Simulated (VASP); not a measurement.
# Hg (Cmcm) in VASP: relaxation of cell and atoms with PBE

Aim: the relaxation of cell and atoms of Hg with PBE.

Everything below comes from runs of VASP 6.6.1. Logs are shortened: lines on timing, memory, paths and dates and some standing lists are left out, and cuts for length are marked.

## 1. The cell of the first run

It takes space group Cmcm (No. 63, orthorhombic). The conventional cell has a = 4.364 Å, b = 4.313 Å, c = 6.173 Å, α = 90.00°, β = 90.00°, γ = 90.00°. Within 4.0 Å of Hg (site symmetry m2m) lie 6 Hg at 3.07 to 3.09 Å.

## 2. Relaxation of cell and atoms, PBE

INCAR reads:

```
ALGO = Fast
EDIFF = 1E-6
EDIFFG = -0.01
ENCUT = 600
GGA = PE
IBRION = 2
ISIF = 3
ISMEAR = 0
LASPH = True
LCHARG = False
LREAL = False
LWAVE = False
NELM = 60
NSW = 100
PREC = Accurate
SIGMA = 0.1
```

KPOINTS reads:

```
k-points
0
Gamma
  18 18 10
```

POSCAR reads:

```
Hg
1.0
    2.1817664549     -2.1563149250      0.0000000000
    2.1817664549      2.1563149250      0.0000000000
    0.0000000000      0.0000000000      6.1728406520
Hg
2
Direct
    0.4960253474      0.5039746526      0.2500000000
    0.5039746526      0.4960253474      0.7500000000
```

Potentials or basis: VASP PAW PBE potentials, release 64 (Hg).

Started as:

```console
$ cat potpaw_PBE.64/Hg/POTCAR > POTCAR
$ mpirun -np 1 vasp_std > vasp.out
```

OUTCAR:

```text
EDIFF = 1E-6
   EDIFFG = -0.01
   ENCUT = 600
   GGA = PE
   IBRION = 2
   ISIF = 3
   ISMEAR = 0
   LASPH = True
   LREAL = False
   NELM = 60
   NSW = 100
   PREC = Accurate

 ion  position               nearest neighbor table
   1  0.496  0.504  0.250-   2 3.09   2 3.09
   2  0.504  0.496  0.750-   1 3.09   1 3.09

  LATTYP: Found a base centered orthorhombic cell.
 ALAT       =     4.3126298500
 B/A-ratio  =     1.0118032527
 C/A-ratio  =     1.4313402417

  Lattice vectors:

 A1 = (  -2.1817664549,  -2.1563149250,   0.0000000000)
 A2 = (   2.1817664549,  -2.1563149250,   0.0000000000)
 A3 = (   0.0000000000,   0.0000000000,   6.1728406520)

Analysis of symmetry for initial positions (statically):
=====================================================================
 Subroutine PRICEL returns:
 Original cell was already a primitive cell.

 Routine SETGRP: Setting up the symmetry group for a
 base centered orthorhombic supercell.

 Subroutine GETGRP returns: Found  8 space group operations
 (whereof  4 operations were pure point group operations)
 out of a pool of  8 trial point group operations.

The static configuration has the point symmetry C_2h.
 The point group associated with its full space group is D_2h.

Analysis of symmetry for dynamics (positions and initial velocities):
=====================================================================
 Subroutine PRICEL returns:
 Original cell was already a primitive cell.

 Routine SETGRP: Setting up the symmetry group for a
 base centered orthorhombic supercell.

 Subroutine GETGRP returns: Found  8 space group operations
 (whereof  4 operations were pure point group operations)
 out of a pool of  8 trial point group operations.

The dynamic configuration has the point symmetry C_2h.
 The point group associated with its full space group is D_2h.

 Subroutine INISYM returns: Found  8 space group operations
 (whereof  4 operations are pure point group operations),
 and found     1 'primitive' translations

----------------------------------------------------------------------------------------

                                     Primitive cell

  volume of cell :      58.0812

  direct lattice vectors                    reciprocal lattice vectors
     2.181766455 -2.156314925  0.000000000     0.229172100 -0.231877076  0.000000000
     2.181766455  2.156314925  0.000000000     0.229172100  0.231877076  0.000000000
     0.000000000  0.000000000  6.172840652     0.000000000  0.000000000  0.161999970

  length of vectors
     3.067539555  3.067539555  6.172840652     0.326016610  0.326016610  0.161999970

  position of ions in fractional coordinates (direct lattice)
     0.496025347  0.503974653  0.250000000
     0.503974653  0.496025347  0.750000000

  ion indices of the primitive-cell ions
   primitive index   ion index
                 1           1
                 2           2

----------------------------------------------------------------------------------------

 KPOINTS: k-points

Automatic generation of k-mesh.
 Grid dimensions read from file:
 generate k-points for:   18   18   10

 Generating k-lattice:

  Cartesian coordinates                     Fractional coordinates (reciprocal lattice)
     0.012731783 -0.012882060  0.000000000     0.055555556  0.000000000  0.000000000
     0.012731783  0.012882060  0.000000000     0.000000000  0.055555556  0.000000000
     0.000000000  0.000000000  0.016199997     0.000000000  0.000000000  0.100000000

  Length of vectors
     0.018112034  0.018112034  0.016199997

  Shift w.r.t. Gamma in fractional coordinates (k-lattice)
     0.000000000  0.000000000  0.000000000

 Subroutine IBZKPT returns following result:
 ===========================================

 Found    546 irreducible k-points:

 Following reciprocal coordinates:
            Coordinates               Weight
  0.000000  0.000000  0.000000      1.000000
  0.055556  0.000000  0.000000      4.000000
  0.111111  0.000000  0.000000      4.000000
  0.166667  0.000000  0.000000      4.000000
  0.222222  0.000000  0.000000      4.000000
  0.277778  0.000000  0.000000      4.000000
[... 16 lines left out ...]
 -0.277778  0.055556  0.000000      4.000000
 -0.222222  0.055556  0.000000      4.000000
 [... further k-points ...]
   k-points           NKPTS =    546   k-points in BZ     NKDIM =    546   number of bands    NBANDS=     16
   number of dos      NEDOS =    301   number of ions     NIONS =      2
   total plane-waves  NPLWV =  39200
   dimension x,y,z NGX =    28 NGY =   28 NGZ =   50
   dimension x,y,z NGXF=    56 NGYF=   56 NGZF=  100
   ions per type =               2
   NGX,Y,Z   is equivalent  to a cutoff of  15.17, 15.17, 13.47 a.u.
   NGXF,Y,Z  is equivalent  to a cutoff of  30.35, 30.35, 26.93 a.u.
 SYSTEM =  unknown system
   PREC   = accura    normal or accurate (medium, high low for compatibility)
   ISTART =      0    job   : 0-new  1-cont  2-samecut
   ICHARG =      2    charge: 1-file 2-atom 10-const
   ISPIN  =      1    spin polarized calculation?
   LNONCOLLINEAR =      F non collinear calculations
   LSORBIT =      F    spin-orbit coupling
   LASPH  =      T    aspherical Exc in radial PAW
   ENCUT  =  600.0 eV  44.10 Ry    6.64 a.u.   6.13  6.13 12.33*2*pi/ulx,y,z
   NELM   =     60;   NELMIN=  2; NELMDL= -5     # of ELM steps
   EDIFF  = 0.1E-05   stopping-criterion for ELM
   LREAL  =      F    real-space projection
   EDIFFG = -.1E-01   stopping-criterion for IOM
   NSW    =    100    number of steps for IOM
   IBRION =      2    ionic relax: 0-MD 1-quasi-New 2-CG
   NFREE  =      1    steps in history (QN), initial steepest desc. (CG)
   ISIF   =      3    stress and relaxation
   ISYM   =      2    0-nonsym 1-usesym 2-fastsym
   POTIM  = 0.5000    time-step for ionic-motion
   TEBEG  =    0.0;   TEEND  =   0.0 temperature during run
   PSTRESS=    0.0 pullay stress
   NELECT =      24.0000    total number of electrons
   NUPDOWN=      -1.0000    fix difference up-down
   EMIN   =  10.00;   EMAX   =-10.00  energy-range for DOS
   EFERMI =   0.00;   METHOD = LEGACY
   ISMEAR =     0;   SIGMA  =   0.10  broadening in eV -4-tet -1-fermi 0-gaus
   EFERMI_NEDOS =   21; number of points for ismear=-14 and -15
   IALGO  =     68    algorithm
   IMIX   =      4    mixing-type and parameters
     AMIX     =   0.40;   BMIX     =  1.00
     AMIX_MAG =   1.60;   BMIX_MAG =  1.00
  volume/ion in A,a.u.               =      29.04       195.98
  Fermi-wavevector in a.u.,A,eV,Ry     =   1.219364  2.304264 20.229806  1.486849
  Thomas-Fermi vector in A             =   2.354619
   LORBIT       =      0    0 simple, 1 ext, 2 COOP (PROOUT), +10 PAW based schemes
   GGA     = PE    functional components
   LHFCALC =     F    Hartree Fock is set to
   AEXX    =    0.0000 exact exchange contribution
   IVDW    =     0    specifies the selected vdW correction
   LEPSILON=     F    determine dielectric tensor
   LRPA    =     F    only Hartree local field effects (RPA)
 conjugate gradient relaxation of ions
 non-spin polarized calculation
 RMM-DIIS sequential band-by-band and
 Gauss-broadening in eV      SIGMA  =   0.10
  energy-cutoff  :      600.00
  volume of cell :       58.08
 maximum number of plane-waves:      1966
 NGX is ok and might be reduce to    28

--------------------------------------- Ionic step        1  -------------------------------------------

 number of electron      23.9999999 magnetization

 Free energy of the ion-electron system (eV)
  ---------------------------------------------------
  ext. energy  EPLUGINS =         0.00000000
  ---------------------------------------------------
  free energy    TOTEN  =        -0.32799592 eV

  energy without entropy =       -0.32547102  energy(sigma->0) =       -0.32673347

------------------------ aborting loop because EDIFF is reached ----------------------------------------

  FORCE on cell =-STRESS in cart. coord.  units (eV):
  Direction    XX          YY          ZZ          XY          YZ          ZX
  --------------------------------------------------------------------------------------
  -------------------------------------------------------------------------------------
  Total        0.2945600      0.2976065      0.1609429      0.0000000      0.0000000      0.0000000
  in kB        8.1254769      8.2095136      4.4396300      0.0000000      0.0000000      0.0000000
  external PRESSURE =       6.9248735 kB  Pullay stress =       0.0000000 kB
[... 129 lines left out ...]
  energy  without entropy=       -0.3303717056  energy(sigma->0) =       -0.33161557

--------------------------------------- Ionic step        5  -------------------------------------------

 number of electron      23.9999999 magnetization

 Free energy of the ion-electron system (eV)
  ---------------------------------------------------
  ext. energy  EPLUGINS =         0.00000000
  ---------------------------------------------------
  free energy    TOTEN  =        -0.33282618 eV

  energy without entropy =       -0.33035501  energy(sigma->0) =       -0.33159060

 E-fermi :   1.1853     XC(G=0):  -9.4672

 val. band max:        1.1772260827   @ k =  -0.3889   0.2778   0.0000
 cond. band min:       1.1911882946   @ k =   0.4444   0.1667   0.1000
 fundamental gap:      0.0139622119
 Fermi energy:         1.1853397415

 k-point     1 :       0.0000    0.0000    0.0000
  band No.  band energies     occupation
      1      -6.4134      2.00000
      2      -6.3359      2.00000
      3      -6.3350      2.00000
      4      -6.1944      2.00000
      5      -5.9818      2.00000
      6      -5.1749      2.00000
[... 8 lines left out ...]
     15      10.6881      0.00000
     16      10.6966      0.00000
[... 420 lines left out ...]
  band No.  band energies     occupation
      1      -6.2616      2.00000
      2      -6.1667      2.00000
      3      -6.0120      2.00000
      4      -5.6051      2.00000
      5      -5.2614      2.00000
      6      -5.2516      2.00000
[... 8 lines left out ...]
     15       9.0788      0.00000
     16      10.9803      0.00000

 [... further k-points ...]
[... 5 lines left out ...]
  --------------------------------------------------------------------------------------
  -------------------------------------------------------------------------------------
  Total        0.0087077      0.0166445     -0.0068339      0.0000000      0.0000000      0.0000000
  in kB        0.2318924      0.4432559     -0.1819921      0.0000000      0.0000000      0.0000000
  external PRESSURE =       0.1643854 kB  Pullay stress =       0.0000000 kB
[... 17 lines left out ...]
  FREE ENERGIE OF THE ION-ELECTRON SYSTEM (eV)
  ---------------------------------------------------
  free  energy   TOTEN  =        -0.3328261786 eV

  energy  without entropy=       -0.3303550138  energy(sigma->0) =       -0.33159060

 reached required accuracy - stopping structural energy minimisation
```

Wall time 30 min (1 thread of AMD EPYC 9755, shared host); peak memory 0.6 GiB.

What came out:

```yaml
Free_energy: -0.3328 eV
Relaxed_volume: 30.08 Å³/atom
Relaxed_cell: a = 3.110 Å, b = 3.110 Å, c = 6.220 Å, α = 90.00°, β = 90.00°, γ = 89.34°
Space_group_after_relaxing_to_0.1_Å: Pm-3m (No. 221)
Energy_gained_by_relaxing: 2.4 meV/atom
Ionic_steps: 5
Pressure_after_relaxing: 0.0 GPa
Band_gap_on_the_k_mesh: zero (bands 12 and 13 overlap by 3.20 eV)
```

Step by step:
| step | energy change (eV) | largest force (eV/Å) | pressure (GPa) | volume (Å³) |
| --- | --- | --- | --- | --- |
| 1 | 0.0000 | 0.0010 | 0.69 | 58.08 |
| 2 | -0.0035 | 0.0007 | 0.33 | 59.14 |
| 3 | -0.0048 | 0.0003 | -0.08 | 60.66 |
| 4 | -0.0049 | 0.0004 | -0.04 | 60.35 |
| 5 | -0.0048 | 0.0004 | 0.02 | 60.16 |

Final structure:
```
CELL_PARAMETERS angstrom
2.21200 -2.18651 0.00000
2.21200 2.18651 0.00000
0.00000 0.00000 6.21958
ATOMIC_POSITIONS crystal
Hg 0.49605 0.50395 0.25000
Hg 0.50395 0.49605 0.75000
```

Levels at points of the mesh, in eV from the Fermi level:
| k point | band 8 | band 9 | band 10 | band 11 | band 12 | band 13 | band 14 | band 15 | band 16 |
| --- | --- | --- | --- | --- | --- | --- | --- | --- | --- |
| (0.00, 0.00, 0.00) | -5.84 | -5.84 | -5.83 | -5.79 | -2.90 | -1.24 | 9.49 | 9.50 | 9.51 |
| (0.50, 0.00, 0.00) | -6.27 | -5.79 | -5.34 | -2.90 | -1.24 | 0.18 | 1.64 | 1.64 | 7.07 |
| (0.50, 0.50, 0.00) | -5.34 | -5.31 | -5.31 | 0.18 | 1.56 | 1.72 | 3.61 | 4.46 | 4.54 |
| (0.00, 0.00, 0.50) | -6.10 | -6.10 | -6.10 | -5.81 | -5.81 | 3.86 | 3.86 | 10.83 | 10.84 |
| (0.50, 0.00, 0.50) | -6.28 | -6.04 | -6.04 | -2.31 | -2.31 | 0.01 | 0.01 | 7.07 | 7.07 |
| (0.50, 0.50, 0.50) | -6.26 | -5.32 | -5.32 | 0.87 | 0.87 | 2.81 | 2.81 | 2.98 | 2.98 |

Caveat: spin-orbit coupling is left out, which moves the levels of the heavy elements.
